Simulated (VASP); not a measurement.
# Al (P6_3/mmc) in VASP: single point with LDA

Aim: the single point of Al with LDA.

All numbers are computed with VASP 6.6.1; they aren't measurements. Logs are shortened: lines on timing, memory, paths and dates and some standing lists are left out, and cuts for length are marked.

### 1 The cell of the first run

Symmetry: P6_3/mmc, No. 194, hexagonal system. The conventional cell has a = 2.781 Å, b = 2.781 Å, c = 4.666 Å, α = 90.00°, β = 90.00°, γ = 120.00°. Al (site symmetry -6m2) has 12 Al at 2.78 to 2.83 Å within 3.7 Å.

This isn't the form of Al at room conditions, which is fcc.

### 2 Single point, LDA

INCAR

```
SYSTEM = Al
ALGO = Normal
EDIFF = 1E-6
ENCUT = 500
GGA = CA
GGA_COMPAT = .False.
ISIF = 2
ISMEAR = 0
LASPH = .True.
LCHARG = .False.
LREAL = .False.
LWAVE = .False.
NBANDS = 10
NELM = 120
PREC = Accurate
SIGMA = 0.05
```

KPOINTS

```
k-points
0
Gamma
  19 19 10
  0 0 0
```

POSCAR

```
Al
1.0
    2.7808411555      0.0000000000      0.0000000000
   -1.3904205777      2.4082790845      0.0000000000
    0.0000000000      0.0000000000      4.6664805220
Al
2
Direct
    0.3333333333      0.6666666667      0.2500000000
    0.6666666667      0.3333333333      0.7500000000
```

Potentials or basis: VASP PAW LDA potentials, release 64 (Al).

Command:

```console
$ cat potpaw_LDA.64/Al/POTCAR > POTCAR
$ mpirun -np 1 vasp_std > vasp.out
```

OUTCAR:

```text
SYSTEM = Al
   EDIFF = 1E-6
   ENCUT = 500
   GGA = CA
   ISIF = 2
   ISMEAR = 0
   LASPH = .True.
   LREAL = .False.
   NELM = 120
   PREC = Accurate

 ion  position               nearest neighbor table
   1  0.333  0.667  0.250-   2 2.83   2 2.83   2 2.83   2 2.83   2 2.83   2 2.83
   2  0.667  0.333  0.750-   1 2.83   1 2.83   1 2.83   1 2.83   1 2.83   1 2.83

  LATTYP: Found a hexagonal cell.
 ALAT       =     2.7808411555
 C/A-ratio  =     1.6780823719

  Lattice vectors:

 A1 = (   2.7808411555,   0.0000000000,   0.0000000000)
 A2 = (  -1.3904205777,   2.4082790845,   0.0000000000)
 A3 = (   0.0000000000,   0.0000000000,   4.6664805220)

Analysis of symmetry for initial positions (statically):
=====================================================================
 Subroutine PRICEL returns:
 Original cell was already a primitive cell.

 Routine SETGRP: Setting up the symmetry group for a
 hexagonal supercell.

 Subroutine GETGRP returns: Found 24 space group operations
 (whereof 12 operations were pure point group operations)
 out of a pool of 24 trial point group operations.

The static configuration has the point symmetry D_3d.
 The point group associated with its full space group is D_6h.

Analysis of symmetry for dynamics (positions and initial velocities):
=====================================================================
 Subroutine PRICEL returns:
 Original cell was already a primitive cell.

 Routine SETGRP: Setting up the symmetry group for a
 hexagonal supercell.

 Subroutine GETGRP returns: Found 24 space group operations
 (whereof 12 operations were pure point group operations)
 out of a pool of 24 trial point group operations.

The dynamic configuration has the point symmetry D_3d.
 The point group associated with its full space group is D_6h.

 Subroutine INISYM returns: Found 24 space group operations
 (whereof 12 operations are pure point group operations),
 and found     1 'primitive' translations

----------------------------------------------------------------------------------------

                                     Primitive cell

  volume of cell :      31.2516

  direct lattice vectors                    reciprocal lattice vectors
     2.780841156  0.000000000  0.000000000     0.359603424  0.207617133  0.000000000
    -1.390420578  2.408279085  0.000000000     0.000000000  0.415234267  0.000000000
     0.000000000  0.000000000  4.666480522     0.000000000  0.000000000  0.214294262

  length of vectors
     2.780841156  2.780841155  4.666480522     0.415234267  0.415234267  0.214294262

  position of ions in fractional coordinates (direct lattice)
     0.333333333  0.666666667  0.250000000
     0.666666667  0.333333333  0.750000000

  ion indices of the primitive-cell ions
   primitive index   ion index
                 1           1
                 2           2

----------------------------------------------------------------------------------------

 KPOINTS: k-points

Automatic generation of k-mesh.
 Grid dimensions read from file:
 generate k-points for:   19   19   10

 Generating k-lattice:

  Cartesian coordinates                     Fractional coordinates (reciprocal lattice)
     0.018926496  0.010927218  0.000000000     0.052631579 -0.000000000  0.000000000
     0.000000000  0.021854435  0.000000000     0.000000000  0.052631579  0.000000000
     0.000000000  0.000000000  0.021429426     0.000000000  0.000000000  0.100000000

  Length of vectors
     0.021854435  0.021854435  0.021429426

  Shift w.r.t. Gamma in fractional coordinates (k-lattice)
     0.000000000  0.000000000  0.000000000

 Subroutine IBZKPT returns following result:
 ===========================================

 Found    240 irreducible k-points:

 Following reciprocal coordinates:
            Coordinates               Weight
  0.000000  0.000000  0.000000      1.000000
  0.052632  0.000000  0.000000      6.000000
  0.105263  0.000000  0.000000      6.000000
  0.157895  0.000000  0.000000      6.000000
  0.210526 -0.000000  0.000000      6.000000
  0.263158  0.000000  0.000000      6.000000
[... 16 lines left out ...]
  0.263158  0.105263  0.000000     12.000000
  0.315789  0.105263  0.000000     12.000000
 [... further k-points ...]
   k-points           NKPTS =    240   k-points in BZ     NKDIM =    240   number of bands    NBANDS=     10
   number of dos      NEDOS =    301   number of ions     NIONS =      2
   total plane-waves  NPLWV =  14400
   dimension x,y,z NGX =    20 NGY =   20 NGZ =   36
   dimension x,y,z NGXF=    40 NGYF=   40 NGZF=   72
   ions per type =               2
   NGX,Y,Z   is equivalent  to a cutoff of  11.96, 11.96, 12.83 a.u.
   NGXF,Y,Z  is equivalent  to a cutoff of  23.91, 23.91, 25.65 a.u.
 SYSTEM =  Al
   PREC   = accura    normal or accurate (medium, high low for compatibility)
   ISTART =      0    job   : 0-new  1-cont  2-samecut
   ICHARG =      2    charge: 1-file 2-atom 10-const
   ISPIN  =      1    spin polarized calculation?
   LNONCOLLINEAR =      F non collinear calculations
   LSORBIT =      F    spin-orbit coupling
   LASPH  =      T    aspherical Exc in radial PAW
   ENCUT  =  500.0 eV  36.75 Ry    6.06 a.u.   5.07  5.07  8.51*2*pi/ulx,y,z
   NELM   =    120;   NELMIN=  2; NELMDL= -5     # of ELM steps
   EDIFF  = 0.1E-05   stopping-criterion for ELM
   LREAL  =      F    real-space projection
   EDIFFG = 0.1E-04   stopping-criterion for IOM
   NSW    =      0    number of steps for IOM
   IBRION =     -1    ionic relax: 0-MD 1-quasi-New 2-CG
   NFREE  =      0    steps in history (QN), initial steepest desc. (CG)
   ISIF   =      2    stress and relaxation
   ISYM   =      2    0-nonsym 1-usesym 2-fastsym
   POTIM  = 0.5000    time-step for ionic-motion
   TEBEG  =    0.0;   TEEND  =   0.0 temperature during run
   PSTRESS=    0.0 pullay stress
   NELECT =       6.0000    total number of electrons
   NUPDOWN=      -1.0000    fix difference up-down
   EMIN   =  10.00;   EMAX   =-10.00  energy-range for DOS
   EFERMI =   0.00;   METHOD = LEGACY
   ISMEAR =     0;   SIGMA  =   0.05  broadening in eV -4-tet -1-fermi 0-gaus
   EFERMI_NEDOS =   21; number of points for ismear=-14 and -15
   IALGO  =     38    algorithm
   IMIX   =      4    mixing-type and parameters
     AMIX     =   0.40;   BMIX     =  1.00
     AMIX_MAG =   1.60;   BMIX_MAG =  1.00
  volume/ion in A,a.u.               =      15.63       105.45
  Fermi-wavevector in a.u.,A,eV,Ry     =   0.944426  1.784706 12.135577  0.891940
  Thomas-Fermi vector in A             =   2.072229
   LORBIT       =      0    0 simple, 1 ext, 2 COOP (PROOUT), +10 PAW based schemes
   GGA     = CA    functional components
   LHFCALC =     F    Hartree Fock is set to
   AEXX    =    0.0000 exact exchange contribution
   IVDW    =     0    specifies the selected vdW correction
   LEPSILON=     F    determine dielectric tensor
   LRPA    =     F    only Hartree local field effects (RPA)
 non-spin polarized calculation
 Gauss-broadening in eV      SIGMA  =   0.05
  energy-cutoff  :      500.00
  volume of cell :       31.25
 maximum number of plane-waves:       809
   NGX = 11   NGY = 11   NGZ = 17

 number of electron       6.0000000 magnetization

 Free energy of the ion-electron system (eV)
  ---------------------------------------------------
  ext. energy  EPLUGINS =         0.00000000
  ---------------------------------------------------
  free energy    TOTEN  =        -8.30970545 eV

  energy without entropy =       -8.30900257  energy(sigma->0) =       -8.30935401

 E-fermi :   8.3896     XC(G=0): -10.5475

 val. band max:        8.3632931616   @ k =   0.2632   0.2632   0.5000
 cond. band min:       8.3898951842   @ k =   0.3158   0.2105   0.0000
 fundamental gap:      0.0266020226
 Fermi energy:         8.3895655900

 k-point     1 :       0.0000    0.0000    0.0000
  band No.  band energies     occupation
      1      -3.1151      2.00000
      2       3.4554      2.00000
      3       3.5562      2.00000
      4      19.7313      0.00000
      5      19.7313      0.00000
      6      19.9573      0.00000
      7      19.9573      0.00000
      8      20.3286      0.00000
      9      22.3026      0.00000
     10      23.2474      0.00000

 k-point     2 :       0.0526    0.0000    0.0000
  band No.  band energies     occupation
      1      -3.0446      2.00000
      2       3.5206      2.00000
      3       3.6250      2.00000
      4      18.1191      0.00000
      5      18.7693      0.00000
      6      19.7605      0.00000
      7      21.0317      0.00000
      8      21.0616      0.00000
      9      22.3095      0.00000
     10      23.5678      0.00000

 k-point     3 :       0.1053    0.0000    0.0000
  band No.  band energies     occupation
      1      -2.8334      2.00000
      2       3.7163      2.00000
      3       3.8305      2.00000
      4      16.0879      0.00000
      5      17.8216      0.00000
      6      19.0592      0.00000
      7      21.0767      0.00000
      8      21.8329      0.00000
      9      22.2590      0.00000
     10      22.6105      0.00000

 k-point     4 :       0.1579    0.0000    0.0000
  band No.  band energies     occupation
      1      -2.4821      2.00000
      2       4.0425      2.00000
      3       4.1704      2.00000
      4      14.0583      0.00000
      5      16.9919      0.00000
      6      18.1648      0.00000
      7      20.0205      0.00000
      8      20.0508      0.00000
      9      22.3144      0.00000
     10      22.3228      0.00000
[... 222 lines left out ...]
 k-point    22 :       0.2105    0.1053    0.0000
  band No.  band energies     occupation
      1      -1.1559      2.00000
      2       5.2819      2.00000
      3       5.4216      2.00000
      4      10.4430      0.00000
      5      12.8100      0.00000
      6      16.4187      0.00000
      7      16.6452      0.00000
      8      18.9853      0.00000
      9      19.1874      0.00000
     10      20.2576      0.00000

 k-point    23 :       0.2632    0.1053    0.0000
  band No.  band energies     occupation
      1      -0.3944      2.00000
      2       5.9986      2.00000
      3       6.0775      2.00000
      4       8.7619      0.00000
      5      12.2469      0.00000
      6      14.7159      0.00000
      7      15.1270      0.00000
      8      18.5567      0.00000
      9      18.6150      0.00000
     10      19.8339      0.00000

 k-point    24 :       0.3158    0.1053    0.0000
  band No.  band energies     occupation
      1       0.4995      2.00000
      2       6.3799      2.00000
      3       6.8433      2.00000
      4       7.6633      2.00000
      5      11.7361      0.00000
      6      13.1119      0.00000
      7      13.7682      0.00000
      8      18.1969      0.00000
      9      18.2291      0.00000
     10      19.4970      0.00000

 [... further k-points ...]

------------------------ aborting loop because EDIFF is reached ----------------------------------------

  FORCE on cell =-STRESS in cart. coord.  units (eV):
  Direction    XX          YY          ZZ          XY          YZ          ZX
  --------------------------------------------------------------------------------------
  -------------------------------------------------------------------------------------
  Total        0.3836118      0.3836118      0.3000819      0.0000000      0.0000000      0.0000000
  in kB       19.6666370     19.6666370     15.3843084      0.0000000      0.0000000      0.0000000
  external PRESSURE =      18.2391941 kB  Pullay stress =       0.0000000 kB

 VOLUME and BASIS-vectors are now :
 -----------------------------------------------------------------------------
  energy-cutoff  :      500.00
  volume of cell :       31.25
      direct lattice vectors                 reciprocal lattice vectors
     2.780841156  0.000000000  0.000000000     0.359603424  0.207617133  0.000000000
    -1.390420578  2.408279085  0.000000000     0.000000000  0.415234267  0.000000000
     0.000000000  0.000000000  4.666480522     0.000000000  0.000000000  0.214294262

 POSITION                                       TOTAL-FORCE (eV/Angst)
 -----------------------------------------------------------------------------------
     -0.00000      1.60552      1.16662        -0.000000      0.000000     -0.000000
      1.39042      0.80276      3.49986         0.000000     -0.000000      0.000000
 -----------------------------------------------------------------------------------
    total drift:                                0.000000     -0.000000     -0.000000

  FREE ENERGIE OF THE ION-ELECTRON SYSTEM (eV)
  ---------------------------------------------------
  free  energy   TOTEN  =        -8.3097054474 eV

  energy  without entropy=       -8.3090025724  energy(sigma->0) =       -8.30935401
```

It took 41 s on 1 thread of Intel Xeon 8481C, shared host; peak memory 0.16 GiB.

What came out:

```
Free energy            : -8.3097 eV
Pressure               : 1.8 GPa
Band gap on the k mesh : zero (bands 3 and 4 overlap by 7.24 eV)
```

Levels at points of the mesh, in eV from the Fermi level:
```tsv
k point	band 1	band 2	band 3	band 4	band 5	band 6
(0.00, 0.00, 0.00)	-11.50	-4.93	-4.83	11.34	11.34	11.57
(0.00, 0.00, 0.50)	-9.82	-9.82	3.00	3.00	12.42	12.42
```

The gap in the log of VASP goes by the Fermi energy; the results here count the filled bands.